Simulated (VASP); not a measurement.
A run of VASP 6.6.1:

Contents of POSCAR:

```
BN
1.0
    2.6202855191      0.0000000000      0.0000000000
   -1.3101427595      2.2692338247      0.0000000000
    0.0000000000      0.0000000000      4.1446287606
B N
2 2
Direct
    0.6666666667      0.3333333333      0.9997995909
    0.3333333333      0.6666666667      0.4997995909
    0.6666666667      0.3333333333      0.6252004091
    0.3333333333      0.6666666667      0.1252004091
```

File INCAR.step1:

```
SYSTEM = BN
ALGO = Normal
EDIFF = 1E-5
ENCUT = 1460
GGA = PE
GGA_COMPAT = .FALSE.
ISMEAR = 0
LASPH = .TRUE.
LCHARG = .FALSE.
LREAL = .FALSE.
LWAVE = .TRUE.
NBANDS = 16
NELM = 120
PREC = Accurate
SIGMA = 0.05
```

The input INCAR.step2:

```
SYSTEM = BN
ALGO = Normal
EDIFF = 1E-6
ENCUT = 1460
GGA_COMPAT = .FALSE.
ISIF = 2
ISMEAR = 0
ISTART = 1
LASPH = .TRUE.
LCHARG = .TRUE.
LELF = .TRUE.
LMIXTAU = .TRUE.
LREAL = .FALSE.
LVHAR = .TRUE.
LWAVE = .FALSE.
METAGGA = R2SCAN
NBANDS = 16
NELM = 120
PREC = Accurate
SIGMA = 0.05
```

File KPOINTS:

```
k-points
0
G
  12 12 6
  0 0 0
```

Potentials or basis: VASP PAW PBE potentials, release 64 (B_h, N_h).

Launch:

```console
$ cat potpaw_PBE.64/B_h/POTCAR potpaw_PBE.64/N_h/POTCAR > POTCAR
$ cp INCAR.step1 INCAR
$ mpirun -np 1 vasp_std > vasp.out
$ cp INCAR.step2 INCAR
$ mpirun -np 1 vasp_std > vasp.out
```

Hardware: 1 thread of AMD EPYC 7R43 64-Core Processor (Zen 3), with other jobs on the host.

How long does it take, and how much memory?

It took 14 min on 1 thread of AMD EPYC 7R43 64-Core Processor (Zen 3), on a shared host, peak memory 0.3 GiB. Counts: k points 76.
